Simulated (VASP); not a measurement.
A run of VASP 6.6.1 is set up as follows.

File INCAR:

```
SYSTEM = Zn
ALGO = Normal ; EDIFF = 1E-6
ENCUT = 400 ; GGA = PE
GGA_COMPAT = .FALSE. ; ISIF = 2
ISMEAR = 0 ; ISYM = 0
IVDW = 12 ; LASPH = .TRUE.
LCHARG = .FALSE. ; LREAL = .FALSE.
LWAVE = .FALSE. ; NBANDS = 12
NELM = 120 ; NELMDL = -8
PREC = Accurate ; SIGMA = 0.005
```

KPOINTS

```
k-points
0
G
  1 1 1
  0 0 0
```

POSCAR

```
Zn
1.0
   15.0000000000      0.0000000000      0.0000000000
    0.0000000000     15.5000000000      0.0000000000
    0.0000000000      0.0000000000     16.0000000000
Zn
1
Direct
    0.5000000000      0.5000000000      0.5000000000
```

Potentials or basis: VASP PAW PBE potentials, release 64 (Zn).

Run with:

```sh
$ cat potpaw_PBE.64/Zn/POTCAR > POTCAR
$ mpirun -np 1 vasp_gam > vasp.out
```

**Question.** Estimate the dispersion energy per atom.

**Answer.** 0.000 eV.

**Question.** Estimate the gap between the frontier levels.

**Answer.** 4.87 eV.

The PBE+D3(BJ) single point behind this took 75 s of wall time on one MPI rank of Intel Xeon Platinum 8488C (Sapphire Rapids). The host was shared with other jobs, which can slow a run.
